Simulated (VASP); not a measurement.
# Si8O15 (a cell with a defect) in VASP: notebook

Si8O15 (a cell with a defect) is run at these levels: LDA, r2SCAN, PBE; tasks: single point.

Everything below comes from runs of VASP 6.6.1. Logs are shortened: lines on timing, memory, paths and dates and some standing lists are left out, and cuts for length are marked.

## 1. The cell of the first run

The cell holds a defect, 23 atoms: a = 8.726 Å, b = 8.726 Å, c = 7.186 Å, α = 65.69°, β = 65.69°, γ = 48.63°.

## 2. Single point, LDA

INCAR reads:

```
PREC     = Accurate       # precision mode
ENCUT    = 520            # plane-wave cutoff, eV
EDIFF    = 1E-6           # SCF threshold, eV
ISMEAR   = -1             # smearing method
SIGMA    = 0.01           # smearing width, eV
LREAL    = False          # projectors in reciprocal space
LASPH    = True           # aspherical terms in the spheres
NELM     = 120            # most SCF steps
ALGO     = Normal         # electronic algorithm
ISIF     = 2              # what is computed and relaxed
LWAVE    = False          # write WAVECAR
LCHARG   = False          # write CHGCAR
GGA      = CA             # functional
NBANDS   = 78             # bands
GGA_COMPAT= False
```

KPOINTS reads:

```
Automatic mesh
0
Gamma
  1 1 1
  0.25 0.25 0.25
```

POSCAR reads:

```
Si8O15
1.0
    0.0000000000      5.0813926894      7.0944098913
    5.0813926894      0.0000000000      7.0944098913
    5.0813926894      5.0813926894      0.0000000000
Si O
8 15
Direct
    0.2681017822      0.2310190363      0.4613857882
    0.7462035096      0.7415623096      0.9877237859
    0.1018434385      0.6490351988      0.1216140918
    0.5872861537      0.1541577280      0.6423515346
    0.4131967586      0.8104671061      0.4032181542
    0.8954011636      0.3562771330      0.8571894713
   -0.0085624253     -0.0021932660      0.2836682204
    0.4730750267      0.5504660154      0.7310993722
    0.0858489808      0.2517665076      0.6658740585
    0.6052711609      0.7024295637      0.2100915717
    0.4992334951      0.3452726102      0.7361630213
    1.0283109418      0.7930999245      0.2718127315
    0.4223891135      0.2479354122      0.5073302466
    0.9031238321      0.7592011856      1.0270229169
    0.1999087432      0.9226796977      0.3318617590
    0.6815044781      0.4677296919      0.7896586032
   -0.0692651637      0.1763593053      0.0701230866
    0.4048366249     -0.0006663588      0.4160064116
    0.8859525756      0.5381673517      0.8857729542
    0.2804179240      0.6541883236      0.9248109155
    0.8098720295      0.0868824492      0.4855409522
    0.1758518862      0.4146643371      0.2581737855
    0.6048800446      0.9582933463      0.8296898764
```

Potentials or basis: VASP PAW LDA potentials, release 64 (Si, O).

Launch:

```sh
$ cat potpaw_LDA.64/Si/POTCAR potpaw_LDA.64/O/POTCAR > POTCAR
$ mpirun -np 1 vasp_std > vasp.out
```

OUTCAR:

```text
PREC = Accurate
   ENCUT = 520
   EDIFF = 1E-6
   ISMEAR = -1
   LREAL = False
   LASPH = True
   NELM = 120
   ISIF = 2
   GGA = CA

 ion  position               nearest neighbor table
   1  0.268  0.231  0.461-  13 1.62   9 1.62  18 1.63  22 1.64   4 3.11
   2  0.746  0.742  0.988-  14 1.62  19 1.63  10 1.63  23 1.64   6 3.11   3 3.12   5 3.12
   3  0.102  0.649  0.122-  14 1.62  12 1.62  20 1.63  22 1.64   7 3.11   2 3.12
   4  0.587  0.154  0.642-  13 1.62  21 1.62  11 1.62  23 1.64   1 3.11
   5  0.413  0.810  0.403-  15 1.63  18 1.64  10 1.64   8 2.45   2 3.12
   6  0.895  0.356  0.857-  16 1.62   9 1.62  19 1.63  17 1.63   2 3.11
   7  0.991  0.998  0.284-  15 1.62  21 1.62  12 1.63  17 1.63   3 3.11
   8  0.473  0.550  0.731-  16 1.63  11 1.63  20 1.64   5 2.45
   9  0.086  0.252  0.666-   6 1.62   1 1.62
  10  0.605  0.702  0.210-   2 1.63   5 1.64
  11  0.499  0.345  0.736-   4 1.62   8 1.63
  12  0.028  0.793  0.272-   3 1.62   7 1.63
  13  0.422  0.248  0.507-   1 1.62   4 1.62
  14  0.903  0.759  0.027-   2 1.62   3 1.62
  15  0.200  0.923  0.332-   7 1.62   5 1.63
  16  0.682  0.468  0.790-   6 1.62   8 1.63
  17  0.931  0.176  0.070-   6 1.63   7 1.63
  18  0.405  0.999  0.416-   1 1.63   5 1.64
  19  0.886  0.538  0.886-   2 1.63   6 1.63
  20  0.280  0.654  0.925-   3 1.63   8 1.64
  21  0.810  0.087  0.486-   4 1.62   7 1.62
  22  0.176  0.415  0.258-   1 1.64   3 1.64
  23  0.605  0.958  0.830-   4 1.64   2 1.64

  LATTYP: Found a body centered tetragonal cell.
 ALAT       =     7.1861744571
 C/A-ratio  =     1.9744608021

  Lattice vectors:

 A1 = (  -5.0813926894,   0.0000000000,   7.0944098913)
 A2 = (   5.0813926894,   0.0000000000,   7.0944098913)
 A3 = (   0.0000000000,   5.0813926894,  -7.0944098913)

Analysis of symmetry for initial positions (statically):
=====================================================================
 Subroutine PRICEL returns:
 Original cell was already a primitive cell.

 Routine SETGRP: Setting up the symmetry group for a
 body centered tetragonal supercell.

 Subroutine GETGRP returns: Found  1 space group operations
 (whereof  1 operations were pure point group operations)
 out of a pool of 16 trial point group operations.

The static configuration has the point symmetry C_1 .

Analysis of symmetry for dynamics (positions and initial velocities):
=====================================================================
 Subroutine PRICEL returns:
 Original cell was already a primitive cell.

 Routine SETGRP: Setting up the symmetry group for a
 body centered tetragonal supercell.

 Subroutine GETGRP returns: Found  1 space group operations
 (whereof  1 operations were pure point group operations)
 out of a pool of 16 trial point group operations.

The dynamic configuration has the point symmetry C_1 .

 Subroutine INISYM returns: Found  1 space group operations
 (whereof  1 operations are pure point group operations),
 and found     1 'primitive' translations

----------------------------------------------------------------------------------------

                                     Primitive cell

  volume of cell :     366.3632

  direct lattice vectors                    reciprocal lattice vectors
     0.000000000  5.081392689  7.094409891    -0.098398221  0.098398221  0.070478025
     5.081392689  0.000000000  7.094409891     0.098398221 -0.098398221  0.070478025
     5.081392689  5.081392689  0.000000000     0.098398221  0.098398221 -0.070478025

  length of vectors
     8.726465686  8.726465686  7.186174457     0.155985806  0.155985806  0.155985806

  position of ions in fractional coordinates (direct lattice)
     0.268101782  0.231019036  0.461385788
     0.746203510  0.741562310  0.987723786
     0.101843438  0.649035199  0.121614092
     0.587286154  0.154157728  0.642351535
     0.413196759  0.810467106  0.403218154
     0.895401164  0.356277133  0.857189471
[... 15 lines left out ...]
     0.175851886  0.414664337  0.258173785
     0.604880045  0.958293346  0.829689876

  ion indices of the primitive-cell ions
   primitive index   ion index
                 1           1
                 2           2
                 3           3
                 4           4
                 5           5
                 6           6
[... 15 lines left out ...]
                22          22
                23          23

----------------------------------------------------------------------------------------

 KPOINTS: Automatic mesh

Automatic generation of k-mesh.
 Grid dimensions read from file:
 generate k-points for:    1    1    1

 Generating k-lattice:

  Cartesian coordinates                     Fractional coordinates (reciprocal lattice)
    -0.098398221  0.098398221  0.070478025     1.000000000  0.000000000  0.000000000
     0.098398221 -0.098398221  0.070478025     0.000000000  1.000000000  0.000000000
     0.098398221  0.098398221 -0.070478025    -0.000000000 -0.000000000  1.000000000

  Length of vectors
     0.155985806  0.155985806  0.155985806

  Shift w.r.t. Gamma in fractional coordinates (k-lattice)
     0.250000000  0.250000000  0.250000000

 Subroutine IBZKPT returns following result:
 ===========================================

 Found      4 irreducible k-points:

 Following reciprocal coordinates:
            Coordinates               Weight
  0.250000  0.250000  0.250000      2.000000
  0.250000  0.000000  0.000000      2.000000
  0.000000  0.000000 -0.250000      2.000000
  0.000000  0.250000  0.000000      2.000000
   k-points           NKPTS =      4   k-points in BZ     NKDIM =      4   number of bands    NBANDS=     78
   number of dos      NEDOS =    301   number of ions     NIONS =     23
   total plane-waves  NPLWV = 264600
   dimension x,y,z NGX =    70 NGY =   70 NGZ =   54
   dimension x,y,z NGXF=   140 NGYF=  140 NGZF=  108
   ions per type =               8  15
   NGX,Y,Z   is equivalent  to a cutoff of  13.34, 13.34, 12.49 a.u.
   NGXF,Y,Z  is equivalent  to a cutoff of  26.67, 26.67, 24.98 a.u.
 SYSTEM =  unknown system
   PREC   = accura    normal or accurate (medium, high low for compatibility)
   ISTART =      0    job   : 0-new  1-cont  2-samecut
   ICHARG =      2    charge: 1-file 2-atom 10-const
   ISPIN  =      1    spin polarized calculation?
   LNONCOLLINEAR =      F non collinear calculations
   LSORBIT =      F    spin-orbit coupling
   LASPH  =      T    aspherical Exc in radial PAW
   ENCUT  =  520.0 eV  38.22 Ry    6.18 a.u.  16.23 16.23 13.36*2*pi/ulx,y,z
   NELM   =    120;   NELMIN=  2; NELMDL= -5     # of ELM steps
   EDIFF  = 0.1E-05   stopping-criterion for ELM
   LREAL  =      F    real-space projection
   EDIFFG = 0.1E-04   stopping-criterion for IOM
   NSW    =      0    number of steps for IOM
   IBRION =     -1    ionic relax: 0-MD 1-quasi-New 2-CG
   NFREE  =      0    steps in history (QN), initial steepest desc. (CG)
   ISIF   =      2    stress and relaxation
   ISYM   =      2    0-nonsym 1-usesym 2-fastsym
   POTIM  = 0.5000    time-step for ionic-motion
   TEBEG  =    0.0;   TEEND  =   0.0 temperature during run
   PSTRESS=    0.0 pullay stress
   NELECT =     122.0000    total number of electrons
   NUPDOWN=      -1.0000    fix difference up-down
   EMIN   =  10.00;   EMAX   =-10.00  energy-range for DOS
   EFERMI =   0.00;   METHOD = LEGACY
   ISMEAR =    -1;   SIGMA  =   0.01  broadening in eV -4-tet -1-fermi 0-gaus
   EFERMI_NEDOS =   21; number of points for ismear=-14 and -15
   IALGO  =     38    algorithm
   IMIX   =      4    mixing-type and parameters
     AMIX     =   0.40;   BMIX     =  1.00
     AMIX_MAG =   1.60;   BMIX_MAG =  1.00
  volume/ion in A,a.u.               =      15.93       107.49
  Fermi-wavevector in a.u.,A,eV,Ry     =   1.134726  2.144320 17.518891  1.287602
  Thomas-Fermi vector in A             =   2.271430
   LORBIT       =      0    0 simple, 1 ext, 2 COOP (PROOUT), +10 PAW based schemes
   GGA     = CA    functional components
   LHFCALC =     F    Hartree Fock is set to
   AEXX    =    0.0000 exact exchange contribution
   IVDW    =     0    specifies the selected vdW correction
   LEPSILON=     F    determine dielectric tensor
   LRPA    =     F    only Hartree local field effects (RPA)
 non-spin polarized calculation
  energy-cutoff  :      520.00
  volume of cell :      366.36
 maximum number of plane-waves:      9873
 NGX is ok and might be reduce to    70

 number of electron     122.0000003 magnetization

 Free energy of the ion-electron system (eV)
  ---------------------------------------------------
  ext. energy  EPLUGINS =         0.00000000
  ---------------------------------------------------
  free energy    TOTEN  =      -196.35021427 eV

  energy without entropy =     -196.35021427  energy(sigma->0) =     -196.35021427

 E-fermi :  -0.0905     XC(G=0):  -8.5071

 val. band max:       -0.3864813431   @ k =   0.2500   0.0000   0.0000
 cond. band min:       5.1433960231   @ k =   0.2500   0.2500   0.2500
 fundamental gap:      5.5298773662
 Fermi energy:        -0.0904594906

 k-point     1 :       0.2500    0.2500    0.2500
  band No.  band energies     occupation
      1     -19.5255      2.00000
      2     -19.0271      2.00000
      3     -18.9396      2.00000
      4     -18.8926      2.00000
      5     -18.5343      2.00000
      6     -18.4298      2.00000
[... 65 lines left out ...]
     72       8.3522      0.00000
     73       8.4928      0.00000

 k-point     2 :       0.2500    0.0000    0.0000
  band No.  band energies     occupation
      1     -19.5259      2.00000
      2     -19.0330      2.00000
      3     -18.9316      2.00000
      4     -18.8897      2.00000
      5     -18.5411      2.00000
      6     -18.4274      2.00000
[... 65 lines left out ...]
     72       8.3964      0.00000
     73       8.4679      0.00000

 k-point     3 :       0.0000    0.0000   -0.2500
  band No.  band energies     occupation
      1     -19.5326      2.00000
      2     -19.0697      2.00000
      3     -18.9396      2.00000
      4     -18.7338      2.00000
      5     -18.5772      2.00000
      6     -18.5224      2.00000
[... 65 lines left out ...]
     72       8.4045      0.00000
     73       8.5495      0.00000

 k-point     4 :       0.0000    0.2500    0.0000
  band No.  band energies     occupation
      1     -19.5321      2.00000
      2     -19.0650      2.00000
      3     -18.9454      2.00000
      4     -18.7381      2.00000
      5     -18.5724      2.00000
      6     -18.5231      2.00000
[... 65 lines left out ...]
     72       8.3942      0.00000
     73       8.5143      0.00000
 [bands above 73 left out]

------------------------ aborting loop because EDIFF is reached ----------------------------------------

  FORCE on cell =-STRESS in cart. coord.  units (eV):
  Direction    XX          YY          ZZ          XY          YZ          ZX
  --------------------------------------------------------------------------------------
  -------------------------------------------------------------------------------------
  Total      -10.4774932    -16.0697449    -12.5443213      0.0097458      7.8612172      0.1540377
  in kB      -45.8201157    -70.2761199    -54.8587571      0.0426203     34.3786317      0.6736368
  external PRESSURE =     -56.9849975 kB  Pullay stress =       0.0000000 kB

 VOLUME and BASIS-vectors are now :
 -----------------------------------------------------------------------------
  energy-cutoff  :      520.00
  volume of cell :      366.36
      direct lattice vectors                 reciprocal lattice vectors
     0.000000000  5.081392689  7.094409891    -0.098398221  0.098398221  0.070478025
     5.081392689  0.000000000  7.094409891     0.098398221 -0.098398221  0.070478025
     5.081392689  5.081392689  0.000000000     0.098398221  0.098398221 -0.070478025

 POSITION                                       TOTAL-FORCE (eV/Angst)
 -----------------------------------------------------------------------------------
      3.51838      3.70681      3.54097        -0.035395      0.023045      0.003772
      8.78718      8.81077     10.55482        -0.009818      0.026625      0.022186
      3.91597      1.13548      5.32704         0.023691     -0.044369      0.013673
      4.04738      6.24827      5.26011         0.046792     -0.033292      0.024649
      6.16721      4.14852      8.68117        -0.051511     -0.246256      0.199897
      6.16610      8.90560      8.87992        -0.025968     -0.021210      0.006684
[... 15 lines left out ...]
      3.41895      2.20545      4.18936         0.231326      0.147947      0.180114
      9.08544      7.28961     11.08979        -0.111732      0.167015      0.260477
 -----------------------------------------------------------------------------------
    total drift:                                0.001526      0.000517     -0.000018

  FREE ENERGIE OF THE ION-ELECTRON SYSTEM (eV)
  ---------------------------------------------------
  free  energy   TOTEN  =      -196.3502142702 eV

  energy  without entropy=     -196.3502142702  energy(sigma->0) =     -196.35021427
```

It took 3.8 min on 1 thread of Intel Xeon (Emerald Rapids), shared host; peak memory 0.44 GiB.

Results:

| Quantity | Value |
| --- | --- |
| Free energy | -196.3502 eV |
| Pressure | -5.7 GPa |
| Largest force | 0.347 eV/Å |
| Band gap on the k mesh | 5.53 eV |

Forces on the atoms (eV/Å):
```
Si  -0.035  0.023  0.004
Si  -0.010  0.027  0.022
Si   0.024 -0.044  0.014
Si   0.047 -0.033  0.025
Si  -0.052 -0.246  0.200
Si  -0.026 -0.021  0.007
Si   0.027  0.054 -0.004
Si   0.096  0.276 -0.157
O    0.121 -0.038  0.197
O    0.178 -0.155  0.254
O   -0.167 -0.058  0.173
O   -0.146 -0.181  0.251
O   -0.036  0.173 -0.265
O   -0.123  0.165 -0.222
O   -0.022  0.020 -0.075
O   -0.032  0.052 -0.049
O   -0.001  0.053  0.069
O    0.149 -0.181 -0.177
O    0.177 -0.095 -0.272
O   -0.162  0.057 -0.259
O   -0.125 -0.161 -0.177
O    0.231  0.148  0.180
O   -0.112  0.167  0.260
```

## 3. Single point, r2SCAN

POSCAR reads:

```
Si8O15
1.0
    0.0000000000      5.0813926894      7.0944098913
    5.0813926894      0.0000000000      7.0944098913
    5.0813926894      5.0813926894      0.0000000000
Si O
8 15
Direct
    0.2442486832      0.2584126523      0.4603167075
    0.7662018773      0.7451191643      0.9377015410
    0.0652918358      0.6745240660      0.1412884007
    0.5824046419      0.1672642247      0.6193235301
    0.3868213679      0.8984066293      0.2884120270
    0.9401419160      0.3181097933      0.8762209827
   -0.0092302373      0.0060965224      0.3000659603
    0.5047728755      0.4317831768      0.8820525952
    0.1089579282      0.2113263166      0.6783072433
    0.5932159126      0.7385429648      0.1541891476
    0.4793809128      0.3363168991      0.7631517854
    0.9702022742      0.8533232078      0.2574789140
    0.4124948703      0.2692323169      0.4865601400
    0.9173063179      0.7633111489      0.9885933662
    0.2069693825      0.8687230663      0.3907993912
    0.7215997077      0.3600110659      0.8856573234
    0.0271015414      0.1567319764      0.0874753933
    0.3811295957      0.0603022493      0.3408563700
    0.8931359089      0.5372760662      0.8517610319
    0.3017486153      0.6095287194      1.0000563923
    0.7924755931      0.1418444626      0.4679258653
    0.0964232588      0.4658553256      0.3051876010
    0.6256529329      0.9519167707      0.7764718323
```

INCAR.step1 reads:

```
  PREC = Accurate
  ENCUT = 580
  ISMEAR = -1
  SIGMA = 0.01
  LREAL = False
  LASPH = True
  NELM = 120
  NELECT = 120.0
  NBANDS = 78
  GGA = PE
  ALGO = Normal
  EDIFF = 1E-5
  LWAVE = True
  LCHARG = False
  GGA_COMPAT = False
```

INCAR.step2 reads:

```
  PREC = Accurate
  ENCUT = 580
  EDIFF = 1E-6
  ISMEAR = -1
  SIGMA = 0.01
  LREAL = False
  LASPH = True
  NELM = 120
  ALGO = Normal
  ISIF = 2
  LWAVE = False
  LCHARG = False
  METAGGA = R2SCAN
  LMIXTAU = True
  NELECT = 120.0
  NBANDS = 78
  ISTART = 1
  GGA_COMPAT = False
```

KPOINTS is that of step 2.

Potentials or basis: VASP PAW PBE potentials, release 64 (Si, O).

Launch:

```sh
$ cat potpaw_PBE.64/Si/POTCAR potpaw_PBE.64/O/POTCAR > POTCAR
$ cp INCAR.step1 INCAR
$ mpirun -np 1 vasp_std > vasp.out
$ cp INCAR.step2 INCAR
$ mpirun -np 1 vasp_std > vasp.out
```

It took 16 min on 1 thread of Intel Xeon 8481C, shared host; peak memory 0.7 GiB.

Results (log left out):

- Free energy: -228.6702 eV
- Largest force: 0.494 eV/Å

Forces in eV/Å, atoms in the order of the input:
```
Si  -0.062 -0.014 -0.009
Si  -0.035 -0.033 -0.036
Si   0.055 -0.047  0.038
Si   0.076 -0.074  0.036
Si  -0.032  0.104 -0.033
Si  -0.046 -0.018 -0.017
Si   0.047  0.053  0.000
Si   0.032  0.012  0.000
O    0.198 -0.079  0.295
O    0.211 -0.197  0.271
O   -0.051  0.256  0.187
O   -0.121  0.064  0.218
O   -0.022  0.142 -0.264
O   -0.008  0.139 -0.242
O   -0.068 -0.310  0.378
O    0.053 -0.067 -0.019
O    0.015 -0.140 -0.244
O    0.040 -0.147 -0.263
O    0.137  0.052 -0.197
O   -0.234  0.024 -0.313
O   -0.212 -0.041 -0.282
O   -0.017  0.176  0.256
O    0.043  0.145  0.240
```

Levels at points of the mesh, in eV from the Fermi level:
```csv
k point,band 58,band 59,band 60,band 61,band 62,band 63
"(0.25, 0.25, 0.25)",-0.68,-0.56,-0.35,4.79,5.86,6.10
```

Caveat: the cell carries a net charge on a neutralising background, which shifts energy and pressure; the cell is charged against a uniform background, so pressure and absolute levels hang on convention; the PAW data sets were made with another functional, which shifts forces and pressure a little.

## 4. Single point, PBE

INCAR reads:

```
SYSTEM = Si8O15
ALGO = Normal
EDIFF = 1E-6
ENCUT = 520
GGA = PE
GGA_COMPAT = .False.
ISIF = 2
ISMEAR = -1
LASPH = .True.
LCHARG = .False.
LREAL = .False.
LWAVE = .False.
NBANDS = 78
NELECT = 120.0
NELM = 120
PREC = Accurate
SIGMA = 0.01
```

KPOINTS reads:

```
k-points
0
Gamma
  1 1 1
  0 0 0
```

POSCAR is that of step 3.

Launch:

```sh
$ cat potpaw_PBE.64/Si/POTCAR potpaw_PBE.64/O/POTCAR > POTCAR
$ mpirun -np 1 vasp_gam > vasp.out
```

Run time: 84 s. Hardware: 1 thread of Intel Xeon 8481C, shared host; peak memory 0.54 GiB.

The run converged. Its results:

```yaml
Free_energy: -181.9274 eV
Largest_force: 0.076 eV/Å
```

Forces in eV/Å, atoms in the order of the input:
```
Si  -0.035  0.002  0.002
Si  -0.026 -0.020 -0.013
Si   0.045 -0.047  0.019
Si   0.045 -0.060  0.015
Si  -0.005  0.003 -0.013
Si  -0.016 -0.032 -0.032
Si   0.018  0.019  0.004
Si   0.002  0.002  0.034
O    0.021  0.017  0.005
O   -0.016  0.013  0.019
O   -0.049  0.013  0.009
O   -0.013 -0.007  0.007
O    0.003  0.021 -0.030
O   -0.001  0.026 -0.001
O    0.006 -0.018 -0.037
O   -0.002  0.027  0.023
O   -0.002  0.015 -0.027
O    0.038 -0.025  0.028
O    0.015 -0.010  0.003
O   -0.004 -0.006 -0.015
O   -0.029  0.005  0.002
O    0.000  0.035 -0.002
O    0.004  0.026  0.002
```

Levels at points of the mesh, in eV from the Fermi level:
```tsv
k point	band 57	band 58	band 59	band 60	band 61	band 62	band 63	band 64
(0.00, 0.00, 0.00)	-0.91	-0.65	-0.57	-0.34	3.83	5.23	5.36	5.98
```

Caveat: the k points lie up to 0.98 Å⁻¹ apart, too coarse for converged energies, forces and pressures; the cell carries a net charge on a neutralising background, which shifts energy and pressure; the cell is charged against a uniform background, so pressure and absolute levels hang on convention.
